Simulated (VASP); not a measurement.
# Pt in VASP: a series of runs

Pt is run at these levels: PBE, PBEsol; tasks: relaxation of the atoms, single point.

Program: VASP 6.6.1. These are calculated values, not measurements. Logs are shortened: lines on timing, memory, paths and dates and some standing lists are left out, and cuts for length are marked.

**1. The cell of the first run**

The cell holds a slab with vacuum, 9 atoms: a = 2.807 Å, b = 2.807 Å, c = 31.878 Å, α = 90.00°, β = 90.00°, γ = 90.00°.

**2. Relaxation of the atoms, PBE**

Contents of INCAR:

```
SYSTEM = Pt
PREC = Accurate ; ENCUT = 520
EDIFF = 1E-6 ; ISMEAR = 1
SIGMA = 0.1 ; LREAL = .FALSE.
LASPH = .TRUE. ; NELM = 100
ALGO = Normal ; ISIF = 2
LWAVE = .FALSE. ; LCHARG = .FALSE.
LDIPOL = .TRUE. ; IDIPOL = 3
DIPOL = 0.5 0.5 0.500 ; GGA = PE
IBRION = 2 ; NSW = 60
EDIFFG = -0.01 ; KPAR = 4
```

Contents of KPOINTS:

```
Automatic mesh
0
G
  12 12 1
  0 0 0
```

Contents of POSCAR:

```
Pt
1.0
    2.8069051800      0.0000000000      0.0000000000
    0.0000000000      2.8069051800      0.0000000000
    0.0000000000      0.0000000000     31.8782534980
Pt
9
Direct
    0.0000000000      0.0000000000      0.2509547771
    0.5000000000      0.5000000000      0.3132160828
    0.0000000000      0.0000000000      0.3754773885
    0.5000000000      0.5000000000      0.4377386943
    0.0000000000      0.0000000000      0.5000000000
    0.5000000000      0.5000000000      0.5622613057
    0.0000000000      0.0000000000      0.6245226115
    0.5000000000      0.5000000000      0.6867839172
    0.0000000000      0.0000000000      0.7490452229
```

Potentials or basis: VASP PAW PBE potentials, release 64 (Pt).

Run with:

```
cat potpaw_PBE.64/Pt/POTCAR > POTCAR
mpirun -np 4 vasp_std > vasp.out
```

OUTCAR:

```text
SYSTEM = Pt
   PREC = Accurate
   ENCUT = 520
   EDIFF = 1E-6
   ISMEAR = 1
   LREAL = .FALSE.
   LASPH = .TRUE.
   NELM = 100
   ISIF = 2
   GGA = PE
   IBRION = 2
   NSW = 60
   EDIFFG = -0.01

 ion  position               nearest neighbor table
   1  0.000  0.000  0.251-   2 2.81   2 2.81   2 2.81   2 2.81
   2  0.500  0.500  0.313-   1 2.81   1 2.81   1 2.81   1 2.81   3 2.81   3 2.81   3 2.81   3 2.81

   3  0.000  0.000  0.375-   2 2.81   2 2.81   2 2.81   2 2.81   4 2.81   4 2.81   4 2.81   4 2.81

   4  0.500  0.500  0.438-   5 2.81   5 2.81   5 2.81   5 2.81   3 2.81   3 2.81   3 2.81   3 2.81
[... 5 lines left out ...]
   7  0.000  0.000  0.625-   8 2.81   8 2.81   8 2.81   8 2.81   6 2.81   6 2.81   6 2.81   6 2.81

   8  0.500  0.500  0.687-   9 2.81   9 2.81   9 2.81   9 2.81   7 2.81   7 2.81   7 2.81   7 2.81

   9  0.000  0.000  0.749-   8 2.81   8 2.81   8 2.81   8 2.81

  LATTYP: Found a simple tetragonal cell.
 ALAT       =     2.8069051800
 C/A-ratio  =    11.3570824284

  Lattice vectors:

 A1 = (   2.8069051800,   0.0000000000,   0.0000000000)
 A2 = (   0.0000000000,   2.8069051800,   0.0000000000)
 A3 = (   0.0000000000,   0.0000000000,  31.8782534980)

Analysis of symmetry for initial positions (statically):
=====================================================================
 Subroutine PRICEL returns:
 Original cell was already a primitive cell.

 Routine SETGRP: Setting up the symmetry group for a
 simple tetragonal supercell.

 Subroutine GETGRP returns: Found 16 space group operations
 (whereof 16 operations were pure point group operations)
 out of a pool of 16 trial point group operations.

The static configuration has the point symmetry D_4h.

Analysis of symmetry for dynamics (positions and initial velocities):
=====================================================================
 Subroutine PRICEL returns:
 Original cell was already a primitive cell.

 Routine SETGRP: Setting up the symmetry group for a
 simple tetragonal supercell.

 Subroutine GETGRP returns: Found 16 space group operations
 (whereof 16 operations were pure point group operations)
 out of a pool of 16 trial point group operations.

The dynamic configuration has the point symmetry D_4h.

 Subroutine INISYM returns: Found 16 space group operations
 (whereof 16 operations are pure point group operations),
 and found     1 'primitive' translations

----------------------------------------------------------------------------------------

                                     Primitive cell

  volume of cell :     251.1597

  direct lattice vectors                    reciprocal lattice vectors
     2.806905180  0.000000000  0.000000000     0.356264261  0.000000000  0.000000000
     0.000000000  2.806905180  0.000000000     0.000000000  0.356264261  0.000000000
     0.000000000  0.000000000 31.878253498     0.000000000  0.000000000  0.031369347

  length of vectors
     2.806905180  2.806905180 31.878253498     0.356264261  0.356264261  0.031369347

  position of ions in fractional coordinates (direct lattice)
     0.000000000  0.000000000  0.250954777
     0.500000000  0.500000000  0.313216083
     0.000000000  0.000000000  0.375477389
     0.500000000  0.500000000  0.437738694
     0.000000000  0.000000000  0.500000000
     0.500000000  0.500000000  0.562261306
     0.000000000  0.000000000  0.624522611
     0.500000000  0.500000000  0.686783917
     0.000000000  0.000000000  0.749045223

  ion indices of the primitive-cell ions
   primitive index   ion index
                 1           1
                 2           2
                 3           3
                 4           4
                 5           5
                 6           6
                 7           7
                 8           8
                 9           9

----------------------------------------------------------------------------------------

 KPOINTS: Automatic mesh

Automatic generation of k-mesh.
 Grid dimensions read from file:
 generate k-points for:   12   12    1

 Generating k-lattice:

  Cartesian coordinates                     Fractional coordinates (reciprocal lattice)
     0.029688688  0.000000000  0.000000000     0.083333333  0.000000000  0.000000000
     0.000000000  0.029688688  0.000000000     0.000000000  0.083333333  0.000000000
     0.000000000  0.000000000  0.031369347     0.000000000  0.000000000  1.000000000

  Length of vectors
     0.029688688  0.029688688  0.031369347

  Shift w.r.t. Gamma in fractional coordinates (k-lattice)
     0.000000000  0.000000000  0.000000000

 Subroutine IBZKPT returns following result:
 ===========================================

 Found     28 irreducible k-points:

 Following reciprocal coordinates:
            Coordinates               Weight
  0.000000  0.000000  0.000000      1.000000
  0.083333  0.000000  0.000000      4.000000
  0.166667  0.000000  0.000000      4.000000
  0.250000  0.000000  0.000000      4.000000
  0.333333  0.000000  0.000000      4.000000
  0.416667  0.000000  0.000000      4.000000
[... 16 lines left out ...]
  0.333333  0.333333  0.000000      4.000000
  0.416667  0.333333  0.000000      8.000000
 [... further k-points ...]
   k-points           NKPTS =     28   k-points in BZ     NKDIM =     28   number of bands    NBANDS=     54
   number of dos      NEDOS =    301   number of ions     NIONS =      9
   total plane-waves  NPLWV = 138240
   dimension x,y,z NGX =    24 NGY =   24 NGZ =  240
   dimension x,y,z NGXF=    48 NGYF=   48 NGZF=  480
   ions per type =               9
   NGX,Y,Z   is equivalent  to a cutoff of  14.21, 14.21, 12.52 a.u.
   NGXF,Y,Z  is equivalent  to a cutoff of  28.43, 28.43, 25.03 a.u.
 SYSTEM =  Pt
   PREC   = accura    normal or accurate (medium, high low for compatibility)
   ISTART =      0    job   : 0-new  1-cont  2-samecut
   ICHARG =      2    charge: 1-file 2-atom 10-const
   ISPIN  =      1    spin polarized calculation?
   LNONCOLLINEAR =      F non collinear calculations
   LSORBIT =      F    spin-orbit coupling
   LASPH  =      T    aspherical Exc in radial PAW
   ENCUT  =  520.0 eV  38.22 Ry    6.18 a.u.   5.22  5.22 59.27*2*pi/ulx,y,z
   NELM   =    100;   NELMIN=  2; NELMDL= -5     # of ELM steps
   EDIFF  = 0.1E-05   stopping-criterion for ELM
   LREAL  =      F    real-space projection
   EDIFFG = -.1E-01   stopping-criterion for IOM
   NSW    =     60    number of steps for IOM
   IBRION =      2    ionic relax: 0-MD 1-quasi-New 2-CG
   NFREE  =      1    steps in history (QN), initial steepest desc. (CG)
   ISIF   =      2    stress and relaxation
   ISYM   =      2    0-nonsym 1-usesym 2-fastsym
   POTIM  = 0.5000    time-step for ionic-motion
   TEBEG  =    0.0;   TEEND  =   0.0 temperature during run
   PSTRESS=    0.0 pullay stress
   NELECT =      90.0000    total number of electrons
   NUPDOWN=      -1.0000    fix difference up-down
   EMIN   =  10.00;   EMAX   =-10.00  energy-range for DOS
   EFERMI =   0.00;   METHOD = LEGACY
   ISMEAR =     1;   SIGMA  =   0.10  broadening in eV -4-tet -1-fermi 0-gaus
   EFERMI_NEDOS =   21; number of points for ismear=-14 and -15
   IALGO  =     38    algorithm
   IMIX   =      4    mixing-type and parameters
     AMIX     =   0.40;   BMIX     =  1.00
     AMIX_MAG =   1.60;   BMIX_MAG =  1.00
  volume/ion in A,a.u.               =      27.91       188.32
  Fermi-wavevector in a.u.,A,eV,Ry     =   1.162802  2.197377 18.396544  1.352108
  Thomas-Fermi vector in A             =   2.299359
   LORBIT       =      0    0 simple, 1 ext, 2 COOP (PROOUT), +10 PAW based schemes
   GGA     = PE    functional components
   LHFCALC =     F    Hartree Fock is set to
   AEXX    =    0.0000 exact exchange contribution
   IVDW    =     0    specifies the selected vdW correction
   LEPSILON=     F    determine dielectric tensor
   LRPA    =     F    only Hartree local field effects (RPA)
 conjugate gradient relaxation of ions
 non-spin polarized calculation
 Methfessel and Paxton  Order N= 1 SIGMA  =   0.10
  energy-cutoff  :      520.00
  volume of cell :      251.16
 maximum number of plane-waves:      6816
 NGX is ok and might be reduce to    24

--------------------------------------- Ionic step        1  -------------------------------------------

 number of electron      89.9999996 magnetization

 Free energy of the ion-electron system (eV)
  ---------------------------------------------------
  ext. energy  EPLUGINS =         0.00000000
  ---------------------------------------------------
  free energy    TOTEN  =       -53.05120544 eV

  energy without entropy =      -53.04156087  energy(sigma->0) =      -53.04799058

------------------------ aborting loop because EDIFF is reached ----------------------------------------

  FORCE on cell =-STRESS in cart. coord.  units (eV):
  Direction    XX          YY          ZZ          XY          YZ          ZX
  --------------------------------------------------------------------------------------
  -------------------------------------------------------------------------------------
  Total       -4.7308028     -4.7308028     -1.9468649      0.0000000      0.0000000      0.0000000
  in kB      -30.1783452    -30.1783452    -12.4192793      0.0000000      0.0000000      0.0000000
  external PRESSURE =     -24.2586566 kB  Pullay stress =       0.0000000 kB
[... 110 lines left out ...]
  FREE ENERGIE OF THE ION-ELECTRON SYSTEM (eV)
  ---------------------------------------------------
  free  energy   TOTEN  =       -53.0672923002 eV

  energy  without entropy=      -53.0579194972  energy(sigma->0) =      -53.06416803

[... ionic steps 4 to 14 ...]

--------------------------------------- Ionic step       15  -------------------------------------------

 number of electron      89.9999997 magnetization

------------------------ aborting loop because EDIFF is reached ----------------------------------------
[... 38 lines left out ...]
--------------------------------------- Ionic step       16  -------------------------------------------

 number of electron      89.9999996 magnetization

 dipolmoment           0.000000      0.000000     -0.000000 electrons x Angstroem

------------------------ aborting loop because EDIFF is reached ----------------------------------------

  FORCE on cell =-STRESS in cart. coord.  units (eV):
  Direction    XX          YY          ZZ          XY          YZ          ZX
  --------------------------------------------------------------------------------------
  -------------------------------------------------------------------------------------
  Total       -2.9704788     -2.9704788      0.0834047      0.0000000      0.0000000      0.0000000
  in kB      -18.9490322    -18.9490322      0.5320486      0.0000000      0.0000000      0.0000000
  external PRESSURE =     -12.4553386 kB  Pullay stress =       0.0000000 kB
[... 30 lines left out ...]
--------------------------------------- Ionic step       17  -------------------------------------------

 number of electron      89.9999996 magnetization

 dipolmoment           0.000000      0.000000      0.000000 electrons x Angstroem

 Free energy of the ion-electron system (eV)
  ---------------------------------------------------
  ext. energy  EPLUGINS =         0.00000000
  ---------------------------------------------------
  free energy    TOTEN  =       -53.07303066 eV

  energy without entropy =      -53.06493807  energy(sigma->0) =      -53.07033313

 E-fermi :   3.4149     XC(G=0):  -8.0001

 val. band max:        3.4142531265   @ k =   0.3333   0.1667   0.0000
 cond. band min:       3.4151777631   @ k =   0.0833   0.0000   0.0000
 fundamental gap:      0.0009246367
 Fermi energy:         3.4148663854

 k-point     1 :       0.0000    0.0000    0.0000
  band No.  band energies     occupation
      1      -6.2796      2.00000
      2      -5.8891      2.00000
      3      -5.1726      2.00000
      4      -4.3045      2.00000
      5      -3.5014      2.00000
      6      -3.2093      2.00000
[... 1357 lines left out ...]
     53       8.4622      0.00000
     54       8.8035      0.00000

 [... further k-points ...]

------------------------ aborting loop because EDIFF is reached ----------------------------------------

 vacuum level on the upper side and lower side of the slab       (xc-potential included)        -0.044        -0.044

  FORCE on cell =-STRESS in cart. coord.  units (eV):
  Direction    XX          YY          ZZ          XY          YZ          ZX
  --------------------------------------------------------------------------------------
  -------------------------------------------------------------------------------------
  Total       -3.0821679     -3.0821679     -0.0503965      0.0000000      0.0000000      0.0000000
  in kB      -19.6615101    -19.6615101     -0.3214852      0.0000000      0.0000000      0.0000000
  external PRESSURE =     -13.2148352 kB  Pullay stress =       0.0000000 kB
[... 24 lines left out ...]
  FREE ENERGIE OF THE ION-ELECTRON SYSTEM (eV)
  ---------------------------------------------------
  free  energy   TOTEN  =       -53.0730306591 eV

  energy  without entropy=      -53.0649380729  energy(sigma->0) =      -53.07033313

 reached required accuracy - stopping structural energy minimisation

 vacuum level on the upper side and lower side of the slab         9.046         9.046
```

Run time: 38 min. Hardware: 4 MPI ranks of Intel Xeon Platinum 8488C (Sapphire Rapids), shared host; peak memory 0.55 GiB.

Results:

* Free energy: -53.0730 eV
* Energy gained by relaxing: 2.4 meV/atom
* Ionic steps: 17
* Largest force after relaxing: 0.005 eV/Å
* Band gap on the k mesh: zero (bands 45 and 46 overlap by 1.42 eV)

Forces in eV/Å, atoms in the order of the input:
```
Pt   0.000  0.000 -0.001
Pt   0.000  0.000 -0.003
Pt   0.000  0.000 -0.001
Pt   0.000  0.000  0.005
Pt   0.000  0.000  0.000
Pt   0.000  0.000 -0.005
Pt   0.000  0.000  0.001
Pt   0.000  0.000  0.003
Pt   0.000  0.000  0.001
```

Step by step:
```csv
step,energy change (eV),largest force (eV/Å),pressure (GPa)
1,0.0000,0.3400,-2.43
2,-0.0126,0.1847,-2.20
3,-0.0161,0.1287,-1.98
4,-0.0191,0.0668,-1.90
5,-0.0197,0.0627,-1.84
6,-0.0198,0.0660,-1.81
7,-0.0204,0.0243,-1.76
8,-0.0205,0.0197,-1.75
9,-0.0205,0.0232,-1.75
10,-0.0207,0.0213,-1.72
11,-0.0211,0.0172,-1.64
12,-0.0217,0.0117,-1.48
13,-0.0214,0.0412,-1.16
14,-0.0218,0.0163,-1.39
15,-0.0218,0.0222,-1.34
16,-0.0212,0.0786,-1.25
17,-0.0218,0.0049,-1.32
```

Final structure:
```yaml
crystal:
  lattice:
    - [2.80691, 0.00000, 0.00000]
    - [0.00000, 2.80691, 0.00000]
    - [0.00000, 0.00000, 31.87825]
  atoms:
    - { symbol: Pt, position: [0.00000, 0.00000, 0.25323] }
    - { symbol: Pt, position: [0.50000, 0.50000, 0.31377] }
    - { symbol: Pt, position: [0.00000, 0.00000, 0.37542] }
    - { symbol: Pt, position: [0.50000, 0.50000, 0.43755] }
    - { symbol: Pt, position: [0.00000, 0.00000, 0.50000] }
    - { symbol: Pt, position: [0.50000, 0.50000, 0.56245] }
    - { symbol: Pt, position: [0.00000, 0.00000, 0.62458] }
    - { symbol: Pt, position: [0.50000, 0.50000, 0.68623] }
    - { symbol: Pt, position: [0.00000, 0.00000, 0.74677] }
```

Caveat: spin-orbit coupling is left out, which moves the levels of the heavy elements.

**3. Single point, PBEsol**

This run uses another cell than the first one.

Contents of INCAR:

```
SYSTEM = Pt
PREC     = Accurate       ! precision mode
ENCUT    = 520            ! plane-wave cutoff, eV
EDIFF    = 1E-6           ! SCF threshold, eV
ISMEAR   = 1              ! smearing method
SIGMA    = 0.1            ! smearing width, eV
LREAL    = .FALSE.        ! projectors in reciprocal space
LASPH    = .TRUE.         ! aspherical terms in the spheres
NELM     = 100            ! most SCF steps
ALGO     = Normal         ! electronic algorithm
ISIF     = 2              ! what is computed and relaxed
LWAVE    = .FALSE.        ! write WAVECAR
LCHARG   = .FALSE.        ! write CHGCAR
LDIPOL   = .TRUE.       
IDIPOL   = 3            
DIPOL    = 0.5 0.5 0.500
GGA      = PS             ! functional
NBANDS   = 55             ! bands
```

KPOINTS is that of step 2.

Contents of POSCAR:

```
Pt
1.0
    2.7702307980      0.0000000000      0.0000000000
    0.0000000000      2.7702307980      0.0000000000
    0.0000000000      0.0000000000     31.6707918590
Pt
9
Direct
    0.0000000000      0.0000000000      0.2525986731
    0.5000000000      0.5000000000      0.3144490048
    0.0000000000      0.0000000000      0.3762993366
    0.5000000000      0.5000000000      0.4381496683
    0.0000000000      0.0000000000      0.5000000000
    0.5000000000      0.5000000000      0.5618503317
    0.0000000000      0.0000000000      0.6237006634
    0.5000000000      0.5000000000      0.6855509952
    0.0000000000      0.0000000000      0.7474013269
```

Potentials or basis: VASP PAW PBE potentials, release 64 (Pt).

Run with:

```
cat potpaw_PBE.64/Pt/POTCAR > POTCAR
mpirun -np 1 vasp_std > vasp.out
```

It took 14 min on 1 thread of Intel Xeon Platinum 8488C (Sapphire Rapids), shared host; peak memory 0.52 GiB.

The run converged. Its results:

```yaml
Free_energy: -60.5012 eV
Largest_force: 0.396 eV/Å
Band_gap_on_the_k_mesh: zero (bands 45 and 46 overlap by 1.60 eV)
```

Forces on the atoms (eV/Å):
```
Pt   0.000  0.000  0.396
Pt   0.000  0.000 -0.265
Pt   0.000  0.000 -0.113
Pt   0.000  0.000 -0.053
Pt   0.000  0.000  0.000
Pt   0.000  0.000  0.053
Pt   0.000  0.000  0.113
Pt   0.000  0.000  0.265
Pt   0.000  0.000 -0.396
```

Levels at points of the mesh, in eV from the Fermi level:
```csv
k point,band 41,band 42,band 43,band 44,band 45,band 46,band 47,band 48,band 49,band 50
"(0.00, 0.00, 0.00)",-0.94,-0.66,-0.40,-0.40,-0.37,-0.12,-0.03,0.11,0.12,0.12
"(0.50, 0.00, 0.00)",-0.29,-0.08,-0.08,-0.04,0.02,0.05,0.68,1.04,1.42,1.58
"(0.50, 0.50, 0.00)",0.50,0.51,0.51,1.10,1.10,2.34,2.34,3.66,3.66,5.11
```

Caveat: the PAW data sets were made with another functional, which shifts forces and pressure a little; spin-orbit coupling is left out, which moves the levels of the heavy elements.

[end of part 1 of 2]
